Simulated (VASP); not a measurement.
# SiGe in VASP: single point with PBEsol

Aim: the single point of SiGe with PBEsol.

All numbers are computed with VASP 6.6.1; they aren't measurements. Logs are shortened: lines on timing, memory, paths and dates and some standing lists are left out, and cuts for length are marked.

**1. The cell of the first run**

The cell holds a wire or tube with vacuum around it, 12 atoms: a = 14.900 Å, b = 13.800 Å, c = 6.443 Å, α = 90.00°, β = 90.00°, γ = 90.00°.

**2. Single point, PBEsol, collinear spin**

The input, INCAR:

```
  PREC = Accurate
  ENCUT = 520
  EDIFF = 1E-6
  ISMEAR = 0
  SIGMA = 0.05
  LREAL = F
  LASPH = T
  NELM = 150
  ALGO = Normal
  ISIF = 2
  LWAVE = F
  LCHARG = F
  ISPIN = 2
  MAGMOM = 0.3 0.3 0.3 0.3 0.3 0.3 0.3 0.3 0.3 0.3 0.3 0.3
  LORBIT = 11
  GGA = PS
  NBANDS = 70
  NCORE = 4
```

The input, KPOINTS:

```
Automatic mesh
0
Gamma
  1 1 5
```

The input, POSCAR:

```
SiGe
1.0
   14.9000000000      0.0000000000      0.0000000000
    0.0000000000     13.8000000000      0.0000000000
    0.0000000000      0.0000000000      6.4433927736
Si Ge
6 6
Direct
    0.4345537433      0.3368108211      0.8745463424
    0.3036612300      0.5815945894      0.8745463424
    0.5654462567      0.5815945894      0.8745463424
    0.5654462567      0.4184054106      0.3745463424
    0.4345537433      0.6631891789      0.3745463424
    0.6963387700      0.6631891789      0.3745463424
    0.4345537433      0.3368108211      0.5004526576
    0.3036612300      0.5815945894      0.5004526576
    0.5654462567      0.5815945894      0.5004526576
    0.5654462567      0.4184054106      0.0004526576
    0.4345537433      0.6631891789      0.0004526576
    0.6963387700      0.6631891789      0.0004526576
```

Potentials or basis: VASP PAW PBE potentials, release 64 (Si, Ge_d).

The run is started by

```
$ cat potpaw_PBE.64/Si/POTCAR potpaw_PBE.64/Ge_d/POTCAR > POTCAR
$ mpirun -np 4 vasp_std > vasp.out
```

OUTCAR:

```text
PREC = Accurate
   ENCUT = 520
   EDIFF = 1E-6
   ISMEAR = 0
   LREAL = F
   LASPH = T
   NELM = 150
   ISIF = 2
   ISPIN = 2
   LORBIT = 11
   GGA = PS

 ion  position               nearest neighbor table
   1  0.435  0.337  0.875-  10 2.39   7 2.41
   2  0.304  0.582  0.875-  11 2.39   8 2.41
   3  0.565  0.582  0.875-  10 2.39  12 2.39  11 2.39   9 2.41
   4  0.565  0.418  0.375-   9 2.39   7 2.39  10 2.41
   5  0.435  0.663  0.375-   8 2.39   9 2.39  11 2.41
   6  0.696  0.663  0.375-   9 2.39  12 2.41
   7  0.435  0.337  0.500-   4 2.39   1 2.41
   8  0.304  0.582  0.500-   5 2.39   2 2.41
   9  0.565  0.582  0.500-   4 2.39   6 2.39   5 2.39   3 2.41
  10  0.565  0.418  0.000-   3 2.39   1 2.39   4 2.41
  11  0.435  0.663  0.000-   2 2.39   3 2.39   5 2.41
  12  0.696  0.663  0.000-   3 2.39   6 2.41

  LATTYP: Found a simple orthorhombic cell.
 ALAT       =     6.4433927736
 B/A-ratio  =     2.1417288197
 C/A-ratio  =     2.3124463343

  Lattice vectors:

 A1 = (   0.0000000000,   0.0000000000,  -6.4433927736)
 A2 = (   0.0000000000,  13.8000000000,   0.0000000000)
 A3 = (  14.9000000000,   0.0000000000,   0.0000000000)

Analysis of symmetry for initial positions (statically):
=====================================================================
 Subroutine PRICEL returns:
 Original cell was already a primitive cell.

 Routine SETGRP: Setting up the symmetry group for a
 simple orthorhombic supercell.

 Subroutine GETGRP returns: Found  1 space group operations
 (whereof  1 operations were pure point group operations)
 out of a pool of  8 trial point group operations.

The static configuration has the point symmetry C_1 .

Analysis of symmetry for dynamics (positions and initial velocities):
=====================================================================
 Subroutine PRICEL returns:
 Original cell was already a primitive cell.

 Routine SETGRP: Setting up the symmetry group for a
 simple orthorhombic supercell.

 Subroutine GETGRP returns: Found  1 space group operations
 (whereof  1 operations were pure point group operations)
 out of a pool of  8 trial point group operations.

The dynamic configuration has the point symmetry C_1 .

Analysis of structural, dynamic, and magnetic symmetry:
=====================================================================
 Subroutine PRICEL returns:
 Original cell was already a primitive cell.

 Routine SETGRP: Setting up the symmetry group for a
 simple orthorhombic supercell.

 Subroutine GETGRP returns: Found  1 space group operations
 (whereof  1 operations were pure point group operations)
 out of a pool of  8 trial point group operations.

The overall configuration has the point symmetry C_1 .

 Subroutine INISYM returns: Found  1 space group operations
 (whereof  1 operations are pure point group operations),
 and found     1 'primitive' translations

----------------------------------------------------------------------------------------

                                     Primitive cell

  volume of cell :    1324.8904

  direct lattice vectors                    reciprocal lattice vectors
    14.900000000  0.000000000  0.000000000     0.067114094  0.000000000  0.000000000
     0.000000000 13.800000000  0.000000000     0.000000000  0.072463768  0.000000000
     0.000000000  0.000000000  6.443392774     0.000000000  0.000000000  0.155197741

  length of vectors
    14.900000000 13.800000000  6.443392774     0.067114094  0.072463768  0.155197741

  position of ions in fractional coordinates (direct lattice)
     0.434553743  0.336810821  0.874546342
     0.303661230  0.581594589  0.874546342
     0.565446257  0.581594589  0.874546342
     0.565446257  0.418405411  0.374546342
     0.434553743  0.663189179  0.374546342
     0.696338770  0.663189179  0.374546342
     0.434553743  0.336810821  0.500452658
     0.303661230  0.581594589  0.500452658
     0.565446257  0.581594589  0.500452658
     0.565446257  0.418405411  0.000452658
     0.434553743  0.663189179  0.000452658
[... 60 lines left out ...]
   ISPIN  =      2    spin polarized calculation?
   LNONCOLLINEAR =      F non collinear calculations
   LSORBIT =      F    spin-orbit coupling
   LASPH  =      T    aspherical Exc in radial PAW
   ENCUT  =  520.0 eV  38.22 Ry    6.18 a.u.  27.70 25.66 11.98*2*pi/ulx,y,z
   NELM   =    150;   NELMIN=  2; NELMDL= -5     # of ELM steps
   EDIFF  = 0.1E-05   stopping-criterion for ELM
   LREAL  =      F    real-space projection
   EDIFFG = 0.1E-04   stopping-criterion for IOM
   NSW    =      0    number of steps for IOM
   IBRION =     -1    ionic relax: 0-MD 1-quasi-New 2-CG
   NFREE  =      0    steps in history (QN), initial steepest desc. (CG)
   ISIF   =      2    stress and relaxation
   ISYM   =      2    0-nonsym 1-usesym 2-fastsym
   POTIM  = 0.5000    time-step for ionic-motion
   TEBEG  =    0.0;   TEEND  =   0.0 temperature during run
   PSTRESS=    0.0 pullay stress
   NELECT =     108.0000    total number of electrons
   NUPDOWN=      -1.0000    fix difference up-down
   EMIN   =  10.00;   EMAX   =-10.00  energy-range for DOS
   EFERMI =   0.00;   METHOD = LEGACY
   ISMEAR =     0;   SIGMA  =   0.05  broadening in eV -4-tet -1-fermi 0-gaus
   EFERMI_NEDOS =   21; number of points for ismear=-14 and -15
   IALGO  =     38    algorithm
   IMIX   =      4    mixing-type and parameters
     AMIX     =   0.40;   BMIX     =  1.00
     AMIX_MAG =   1.60;   BMIX_MAG =  1.00
  volume/ion in A,a.u.               =     110.41       745.07
  Fermi-wavevector in a.u.,A,eV,Ry     =   0.709833  1.341390  6.855468  0.503863
  Thomas-Fermi vector in A             =   1.796520
   LORBIT       =     11    0 simple, 1 ext, 2 COOP (PROOUT), +10 PAW based schemes
   GGA     = PS    functional components
   LHFCALC =     F    Hartree Fock is set to
   AEXX    =    0.0000 exact exchange contribution
   IVDW    =     0    specifies the selected vdW correction
   LEPSILON=     F    determine dielectric tensor
   LRPA    =     F    only Hartree local field effects (RPA)
 spin polarized calculation
 Gauss-broadening in eV      SIGMA  =   0.05
  energy-cutoff  :      520.00
  volume of cell :     1324.89
 maximum number of plane-waves:     35702
 NGX is ok and might be reduce to   112
   NGX = 55   NGY = 51   NGZ = 23

 number of electron     107.9999949 magnetization       2.5858956

 Free energy of the ion-electron system (eV)
  ---------------------------------------------------
  ext. energy  EPLUGINS =         0.00000000
  ---------------------------------------------------
  free energy    TOTEN  =       -49.38373738 eV

  energy without entropy =      -49.36658767  energy(sigma->0) =      -49.37516252

 E-fermi :  -3.0001     XC(G=0):  -3.0072

 val. band max:       -3.0246861109   @ k =   0.0000   0.0000   0.2000
 cond. band min:      -2.9565501312   @ k =   0.0000   0.0000   0.4000
 fundamental gap:      0.0681359798
 Fermi energy:        -3.0001400710

 spin component 1

 k-point     1 :       0.0000    0.0000    0.0000
  band No.  band energies     occupation
      1     -27.0432      1.00000
      2     -27.0404      1.00000
      3     -27.0219      1.00000
      4     -27.0210      1.00000
      5     -26.9908      1.00000
      6     -26.9899      1.00000
[... 196 lines left out ...]
     65       0.3507      0.00000
     66       0.7662      0.00000
 Fermi energy:        -3.0001400710

 spin component 2

 k-point     1 :       0.0000    0.0000    0.0000
  band No.  band energies     occupation
      1     -27.0191      1.00000
      2     -27.0165      1.00000
      3     -26.9949      1.00000
      4     -26.9939      1.00000
      5     -26.9814      1.00000
      6     -26.9800      1.00000
[... 196 lines left out ...]
     65       0.5310      0.00000
     66       0.9525      0.00000
 [bands above 66 left out]

------------------------ aborting loop because EDIFF is reached ----------------------------------------

  FORCE on cell =-STRESS in cart. coord.  units (eV):
  Direction    XX          YY          ZZ          XY          YZ          ZX
  --------------------------------------------------------------------------------------
  -------------------------------------------------------------------------------------
  Total       -3.1842866     -2.7763758     -5.7477401     -0.3505239      0.0046717      0.0086459
  in kB       -3.8507274     -3.3574447     -6.9506871     -0.4238852      0.0056495      0.0104554
  external PRESSURE =      -4.7196197 kB  Pullay stress =       0.0000000 kB

 VOLUME and BASIS-vectors are now :
 -----------------------------------------------------------------------------
  energy-cutoff  :      520.00
  volume of cell :     1324.89
      direct lattice vectors                 reciprocal lattice vectors
    14.900000000  0.000000000  0.000000000     0.067114094  0.000000000  0.000000000
     0.000000000 13.800000000  0.000000000     0.000000000  0.072463768  0.000000000
     0.000000000  0.000000000  6.443392774     0.000000000  0.000000000  0.155197741

 POSITION                                       TOTAL-FORCE (eV/Angst)
 -----------------------------------------------------------------------------------
      6.47485      4.64799      5.63505         0.301726      0.377237      0.182701
      4.52455      8.02601      5.63505         0.476766      0.072821      0.184639
      8.42515      8.02601      5.63505        -0.030668     -0.017917      0.256420
      8.42515      5.77399      2.41335        -0.478994     -0.013350     -0.188403
      6.47485      9.15201      2.41335        -0.251385     -0.408334     -0.188597
     10.37545      9.15201      2.41335        -0.070174     -0.040916     -0.183915
      6.47485      4.64799      3.22461         0.245488      0.268891     -0.205859
      4.52455      8.02601      3.22461         0.353513      0.077392     -0.207403
      8.42515      8.02601      3.22461         0.072775      0.043245     -0.135971
      8.42515      5.77399      0.00292        -0.437294     -0.096052      0.185222
      6.47485      9.15201      0.00292        -0.299352     -0.329898      0.185063
     10.37545      9.15201      0.00292         0.117599      0.066879      0.116103
 -----------------------------------------------------------------------------------
    total drift:                               -0.000438     -0.000214      0.003610

  FREE ENERGIE OF THE ION-ELECTRON SYSTEM (eV)
  ---------------------------------------------------
  free  energy   TOTEN  =       -49.3837373792 eV

  energy  without entropy=      -49.3665876659  energy(sigma->0) =      -49.37516252

 total charge

# of ion       s       p       d       tot
------------------------------------------
    1        0.885   0.682   0.000   1.567
    2        0.885   0.682   0.000   1.567
    3        0.784   0.861   0.000   1.645
    4        0.827   0.779   0.000   1.606
    5        0.827   0.779   0.000   1.606
    6        0.879   0.697   0.000   1.576
    7        1.249   0.980   9.994  12.224
    8        1.249   0.980   9.994  12.223
    9        1.137   1.291  10.033  12.461
   10        1.183   1.146  10.011  12.339
   11        1.183   1.146  10.010  12.339
   12        1.247   0.996   9.993  12.236
--------------------------------------------------
tot         12.336  11.019  60.036  83.391

 magnetization (x)

# of ion       s       p       d       tot
------------------------------------------
    1        0.007   0.096   0.000   0.104
    2        0.007   0.096   0.000   0.103
    3        0.002   0.036   0.000   0.039
    4        0.003   0.015   0.000   0.018
    5        0.003   0.015   0.000   0.018
    6        0.017   0.188   0.000   0.205
    7        0.004   0.108   0.003   0.115
    8        0.004   0.108   0.003   0.115
    9       -0.000   0.041   0.005   0.045
   10        0.000   0.007   0.003   0.010
   11        0.000   0.007   0.003   0.010
   12        0.009   0.201   0.005   0.216
--------------------------------------------------
tot          0.056   0.919   0.021   0.996
```

Wall time 11 min (4 MPI ranks of Oxide Virtual Turin-like, shared host); peak memory 0.55 GiB.

What came out:

```
Free energy                                           : -49.3837 eV
Largest force                                         : 0.516 eV/Å
Net moment                                            : 2.59 μB per cell
Site moments                                          : Si +0.10, +0.04, +0.02, +0.20 (each value once); Ge +0.12, +0.04, +0.01, +0.22 (each value once) μB
Valence electrons inside the program's atomic spheres : Si 1.57, 1.65, 1.61, 1.58 (each value once); Ge 12.22, 12.46, 12.34, 12.24 (each value once)
```

Forces on the atoms (eV/Å):
```
Si   0.302  0.377  0.183
Si   0.477  0.073  0.185
Si  -0.031 -0.018  0.256
Si  -0.479 -0.013 -0.188
Si  -0.251 -0.408 -0.189
Si  -0.070 -0.041 -0.184
Ge   0.245  0.269 -0.206
Ge   0.354  0.077 -0.207
Ge   0.073  0.043 -0.136
Ge  -0.437 -0.096  0.185
Ge  -0.299 -0.330  0.185
Ge   0.118  0.067  0.116
```

Levels at points of the mesh, in eV from the Fermi level:
Spin up:
| k point | band 52 | band 53 | band 54 | band 55 | band 56 | band 57 | band 58 | band 59 |
| --- | --- | --- | --- | --- | --- | --- | --- | --- |
| (0.00, 0.00, 0.00) | -0.50 | -0.30 | -0.26 | -0.14 | 0.24 | 0.96 | 1.13 | 1.34 |
Spin down:
| k point | band 50 | band 51 | band 52 | band 53 | band 54 | band 55 | band 56 | band 57 |
| --- | --- | --- | --- | --- | --- | --- | --- | --- |
| (0.00, 0.00, 0.00) | -0.79 | -0.33 | -0.16 | -0.09 | -0.04 | 0.36 | 0.40 | 1.18 |

Caveat: a moment this small can come from the mesh or the smearing; the PAW data sets were made with another functional, which shifts forces and pressure a little.
